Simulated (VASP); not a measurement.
# GaSb (P1) in VASP: single point with PBE

Aim: the single point of GaSb with PBE.

Program: VASP 6.6.1. These are calculated values, not measurements. Logs are shortened: lines on timing, memory, paths and dates and some standing lists are left out, and cuts for length are marked.

## 1. The cell of the first run

The typed cell holds 8 atoms: a = 4.401 Å, b = 7.595 Å, c = 7.606 Å, α = 109.41°, β = 89.99°, γ = 90.00°.

## 2. Single point, PBE

Input file INCAR:

```
SYSTEM = GaSb
  PREC = Accurate
  ENCUT = 520
  EDIFF = 1E-6
  ISMEAR = 0
  SIGMA = 0.2
  LREAL = .FALSE.
  LASPH = .TRUE.
  NELM = 60
  ALGO = Normal
  ISIF = 2
  LWAVE = .FALSE.
  LCHARG = .FALSE.
  GGA = PE
  NBANDS = 46
```

Input file KPOINTS:

```
Automatic mesh
0
G
  6 4 4
  0 0 0
```

Input file POSCAR:

```
GaSb
1.0
   -0.0005074401      3.1119407640      3.1114680530
    6.1999791622      3.1017440422     -3.1019432093
   -6.2066611053      3.1089054544     -3.1077605686
Ga Sb
4 4
Direct
    0.0006592236     -0.0002216144      1.0000398589
    0.5006282685      0.5001335450     -0.0002100048
    0.4993367038      0.0004045064      0.5003326158
    0.9993123492      0.5001570152      0.4998422802
    0.5007042833      0.1248102144      0.8753110577
    1.0006232175      0.6249326608      0.8749073347
    0.9993866155      0.1248090110      0.3749824848
    0.4993493387      0.6249746617      0.3747943729
```

Potentials or basis: VASP PAW PBE potentials, release 64 (Ga_d, Sb).

Run with:

```sh
$ cat potpaw_PBE.64/Ga_d/POTCAR potpaw_PBE.64/Sb/POTCAR > POTCAR
$ mpirun -np 1 vasp_std > vasp.out
```

OUTCAR:

```text
SYSTEM = GaSb
   PREC = Accurate
   ENCUT = 520
   EDIFF = 1E-6
   ISMEAR = 0
   LREAL = .FALSE.
   LASPH = .TRUE.
   NELM = 60
   ISIF = 2
   GGA = PE

 ion  position               nearest neighbor table
   1  0.001  1.000  0.000-   6 2.69   7 2.69   5 2.69   5 2.69
   2  0.501  0.500  1.000-   5 2.69   8 2.69   6 2.69   6 2.69
   3  0.499  0.000  0.500-   8 2.69   5 2.69   7 2.69   7 2.69
   4  0.999  0.500  0.500-   7 2.69   6 2.69   8 2.69   8 2.69
   5  0.501  0.125  0.875-   2 2.69   3 2.69   1 2.69   1 2.69
   6  0.001  0.625  0.875-   1 2.69   4 2.69   2 2.69   2 2.69
   7  0.999  0.125  0.375-   4 2.69   1 2.69   3 2.69   3 2.69
   8  0.499  0.625  0.375-   3 2.69   2 2.69   4 2.69   4 2.69

  LATTYP: Found a triclinic cell.
 ALAT       =     7.6056630843
 B/A-ratio  =     0.9985857540
 C/A-ratio  =     0.5785971019
 COS(alpha) =     0.0000688042
 COS(beta)  =     0.0002444427
 COS(gamma) =     0.3323513482

  Lattice vectors:

 A1 = (  -6.2066611053,   3.1089054544,  -3.1077605686)
 A2 = (  -6.1999791622,  -3.1017440422,   3.1019432093)
 A3 = (  -0.0005074401,   3.1119407640,   3.1114680530)

Analysis of symmetry for initial positions (statically):
=====================================================================
 Subroutine PRICEL returns:
 Original cell was already a primitive cell.

 Routine SETGRP: Setting up the symmetry group for a
 triclinic supercell.

 Subroutine GETGRP returns: Found  1 space group operations
 (whereof  1 operations were pure point group operations)
 out of a pool of  2 trial point group operations.

The static configuration has the point symmetry C_1 .

Analysis of symmetry for dynamics (positions and initial velocities):
=====================================================================
 Subroutine PRICEL returns:
 Original cell was already a primitive cell.

 Routine SETGRP: Setting up the symmetry group for a
 triclinic supercell.

 Subroutine GETGRP returns: Found  1 space group operations
 (whereof  1 operations were pure point group operations)
 out of a pool of  2 trial point group operations.

The dynamic configuration has the point symmetry C_1 .

 Subroutine INISYM returns: Found  1 space group operations
 (whereof  1 operations are pure point group operations),
 and found     1 'primitive' translations

----------------------------------------------------------------------------------------

                                     Primitive cell

  volume of cell :     239.7487

  direct lattice vectors                    reciprocal lattice vectors
    -0.000507440  3.111940764  3.111468053     0.000017395  0.160671420  0.160695871
     6.199979162  3.101744042 -3.101943209     0.080686270  0.080556876 -0.080555956
    -6.206661105  3.108905454 -3.107760569    -0.080517819  0.080457014 -0.080482369

  length of vectors
     4.400614619  7.594906806  7.605663084     0.227240992  0.139602816  0.139405387

  position of ions in fractional coordinates (direct lattice)
     0.000659224  0.999778386  0.000039859
     0.500628269  0.500133545  0.999789995
     0.499336704  0.000404506  0.500332616
     0.999312349  0.500157015  0.499842280
     0.500704283  0.124810214  0.875311058
     0.000623217  0.624932661  0.874907335
     0.999386616  0.124809011  0.374982485
     0.499349339  0.624974662  0.374794373

  ion indices of the primitive-cell ions
   primitive index   ion index
                 1           1
                 2           2
                 3           3
                 4           4
                 5           5
                 6           6
                 7           7
                 8           8

----------------------------------------------------------------------------------------

 KPOINTS: Automatic mesh

Automatic generation of k-mesh.
 Grid dimensions read from file:
 generate k-points for:    6    4    4

 Generating k-lattice:

  Cartesian coordinates                     Fractional coordinates (reciprocal lattice)
     0.000002899  0.026778570  0.026782645     0.166666667 -0.000000000 -0.000000000
     0.020171567  0.020139219 -0.020138989     0.000000000  0.250000000  0.000000000
    -0.020129455  0.020114254 -0.020120592     0.000000000 -0.000000000  0.250000000

  Length of vectors
     0.037873499  0.034900704  0.034851347

  Shift w.r.t. Gamma in fractional coordinates (k-lattice)
     0.000000000  0.000000000  0.000000000

 Subroutine IBZKPT returns following result:
 ===========================================

 Found     52 irreducible k-points:

 Following reciprocal coordinates:
            Coordinates               Weight
  0.000000  0.000000  0.000000      1.000000
  0.166667  0.000000  0.000000      2.000000
  0.333333  0.000000  0.000000      2.000000
  0.500000  0.000000 -0.000000      1.000000
  0.000000  0.250000  0.000000      2.000000
  0.166667  0.250000  0.000000      2.000000
[... 16 lines left out ...]
  0.333333  0.250000  0.250000      2.000000
  0.500000  0.250000  0.250000      2.000000
 [... further k-points ...]
   k-points           NKPTS =     52   k-points in BZ     NKDIM =     52   number of bands    NBANDS=     46
   number of dos      NEDOS =    301   number of ions     NIONS =      8
   total plane-waves  NPLWV = 120960
   dimension x,y,z NGX =    36 NGY =   56 NGZ =   60
   dimension x,y,z NGXF=    72 NGYF=  112 NGZF=  120
   ions per type =               4   4
   NGX,Y,Z   is equivalent  to a cutoff of  13.60, 12.26, 13.11 a.u.
   NGXF,Y,Z  is equivalent  to a cutoff of  27.20, 24.52, 26.23 a.u.
 SYSTEM =  GaSb
   PREC   = accura    normal or accurate (medium, high low for compatibility)
   ISTART =      0    job   : 0-new  1-cont  2-samecut
   ICHARG =      2    charge: 1-file 2-atom 10-const
   ISPIN  =      1    spin polarized calculation?
   LNONCOLLINEAR =      F non collinear calculations
   LSORBIT =      F    spin-orbit coupling
   LASPH  =      T    aspherical Exc in radial PAW
   ENCUT  =  520.0 eV  38.22 Ry    6.18 a.u.   8.18 14.12 14.14*2*pi/ulx,y,z
   NELM   =     60;   NELMIN=  2; NELMDL= -5     # of ELM steps
   EDIFF  = 0.1E-05   stopping-criterion for ELM
   LREAL  =      F    real-space projection
   EDIFFG = 0.1E-04   stopping-criterion for IOM
   NSW    =      0    number of steps for IOM
   IBRION =     -1    ionic relax: 0-MD 1-quasi-New 2-CG
   NFREE  =      0    steps in history (QN), initial steepest desc. (CG)
   ISIF   =      2    stress and relaxation
   ISYM   =      2    0-nonsym 1-usesym 2-fastsym
   POTIM  = 0.5000    time-step for ionic-motion
   TEBEG  =    0.0;   TEEND  =   0.0 temperature during run
   PSTRESS=    0.0 pullay stress
   NELECT =      72.0000    total number of electrons
   NUPDOWN=      -1.0000    fix difference up-down
   EMIN   =  10.00;   EMAX   =-10.00  energy-range for DOS
   EFERMI =   0.00;   METHOD = LEGACY
   ISMEAR =     0;   SIGMA  =   0.20  broadening in eV -4-tet -1-fermi 0-gaus
   EFERMI_NEDOS =   21; number of points for ismear=-14 and -15
   IALGO  =     38    algorithm
   IMIX   =      4    mixing-type and parameters
     AMIX     =   0.40;   BMIX     =  1.00
     AMIX_MAG =   1.60;   BMIX_MAG =  1.00
  volume/ion in A,a.u.               =      29.97       202.24
  Fermi-wavevector in a.u.,A,eV,Ry     =   1.096311  2.071727 16.352799  1.201897
  Thomas-Fermi vector in A             =   2.232650
   LORBIT       =      0    0 simple, 1 ext, 2 COOP (PROOUT), +10 PAW based schemes
   GGA     = PE    functional components
   LHFCALC =     F    Hartree Fock is set to
   AEXX    =    0.0000 exact exchange contribution
   IVDW    =     0    specifies the selected vdW correction
   LEPSILON=     F    determine dielectric tensor
   LRPA    =     F    only Hartree local field effects (RPA)
 non-spin polarized calculation
 Gauss-broadening in eV      SIGMA  =   0.20
  energy-cutoff  :      520.00
  volume of cell :      239.75
 maximum number of plane-waves:      6483
 NGX is ok and might be reduce to    36
   NGX = 17   NGY = 29   NGZ = 29

 number of electron      72.0000041 magnetization

 Free energy of the ion-electron system (eV)
  ---------------------------------------------------
  ext. energy  EPLUGINS =         0.00000000
  ---------------------------------------------------
  free energy    TOTEN  =       -29.46347157 eV

  energy without entropy =      -29.45702078  energy(sigma->0) =      -29.46024618

 E-fermi :   4.4861     XC(G=0):  -8.8893

 val. band max:        4.4236456116   @ k =   0.0000   0.0000   0.0000
 cond. band min:       4.7071342613   @ k =   0.0000   0.0000   0.0000
 fundamental gap:      0.2834886496
 Fermi energy:         4.4860556369

 k-point     1 :       0.0000    0.0000    0.0000
  band No.  band energies     occupation
      1     -10.5739      2.00000
      2     -10.5600      2.00000
      3     -10.5594      2.00000
      4     -10.5373      2.00000
      5     -10.5366      2.00000
      6     -10.5360      2.00000
[... 38 lines left out ...]
     45       8.1486      0.00000
     46       8.1589      0.00000

 k-point     2 :       0.1667    0.0000    0.0000
  band No.  band energies     occupation
      1     -10.5714      2.00000
      2     -10.5620      2.00000
      3     -10.5615      2.00000
      4     -10.5407      2.00000
      5     -10.5359      2.00000
      6     -10.5336      2.00000
[... 38 lines left out ...]
     45       7.8923      0.00000
     46       8.1072      0.00000

 k-point     3 :       0.3333    0.0000    0.0000
  band No.  band energies     occupation
      1     -10.5672      2.00000
      2     -10.5664      2.00000
      3     -10.5649      2.00000
      4     -10.5500      2.00000
      5     -10.5320      2.00000
      6     -10.5290      2.00000
[... 1018 lines left out ...]
     45       9.0498      0.00000
     46       9.2882      0.00000

 k-point    24 :       0.5000    0.2500    0.2500
  band No.  band energies     occupation
      1     -10.5676      2.00000
      2     -10.5675      2.00000
      3     -10.5634      2.00000
      4     -10.5632      2.00000
      5     -10.5257      2.00000
      6     -10.5254      2.00000
[... 38 lines left out ...]
     45       9.5770      0.00000
     46       9.5834      0.00000

 [... further k-points ...]

------------------------ aborting loop because EDIFF is reached ----------------------------------------

  FORCE on cell =-STRESS in cart. coord.  units (eV):
  Direction    XX          YY          ZZ          XY          YZ          ZX
  --------------------------------------------------------------------------------------
  -------------------------------------------------------------------------------------
  Total        0.2192429      0.2382634      0.2476203      0.0669066     -0.0534725     -0.0517049
  in kB        1.4651425      1.5922517      1.6547814      0.4471194     -0.3573426     -0.3455304
  external PRESSURE =       1.5707252 kB  Pullay stress =       0.0000000 kB

 VOLUME and BASIS-vectors are now :
 -----------------------------------------------------------------------------
  energy-cutoff  :      520.00
  volume of cell :      239.75
      direct lattice vectors                 reciprocal lattice vectors
    -0.000507440  3.111940764  3.111468053     0.000017395  0.160671420  0.160695871
     6.199979162  3.101744042 -3.101943209     0.080686270  0.080556876 -0.080555956
    -6.206661105  3.108905454 -3.107760569    -0.080517819  0.080457014 -0.080482369

 POSITION                                       TOTAL-FORCE (eV/Angst)
 -----------------------------------------------------------------------------------
      6.19836      3.10323     -3.09933         0.009266      0.009236     -0.009830
     -3.10479      6.21746     -3.10080        -0.007117      0.001329     -0.003865
     -3.10314      3.11065     -0.00250        -0.004232     -0.004544      0.005797
     -0.00190      6.21512      0.00448         0.001778     -0.000659      0.001376
     -4.65919      4.66655     -1.54949         0.006909     -0.004408     -0.000391
     -1.55568      4.66032     -4.65557        -0.005072     -0.013412      0.011218
     -1.55408      4.66294      1.55705        -0.000177      0.006719     -0.003002
      1.54835      4.65766     -1.54970        -0.001355      0.005739     -0.001304
 -----------------------------------------------------------------------------------
    total drift:                               -0.000435     -0.000460      0.000444

  FREE ENERGIE OF THE ION-ELECTRON SYSTEM (eV)
  ---------------------------------------------------
  free  energy   TOTEN  =       -29.4634715732 eV

  energy  without entropy=      -29.4570207835  energy(sigma->0) =      -29.46024618
```

It took 4.9 min on 1 thread of AMD EPYC 9R45 (Zen 5), shared host; peak memory 0.6 GiB.

What came out:

```yaml
Free_energy: -29.4635 eV
Pressure: 0.2 GPa
Largest_force: 0.018 eV/Å
Band_gap_on_the_k_mesh: 0.01 eV
```

Forces on the atoms (eV/Å):
```
Ga   0.009  0.009 -0.010
Ga  -0.007  0.001 -0.004
Ga  -0.004 -0.005  0.006
Ga   0.002 -0.001  0.001
Sb   0.007 -0.004  0.000
Sb  -0.005 -0.013  0.011
Sb   0.000  0.007 -0.003
Sb  -0.001  0.006 -0.001
```

Caveat: semilocal functionals underestimate gaps, and a narrow one can read as zero; spin-orbit coupling is left out, which moves the levels of the heavy elements. A k mesh can miss the band edges.

The gap in the log of VASP goes by the Fermi energy; the results here count the filled bands.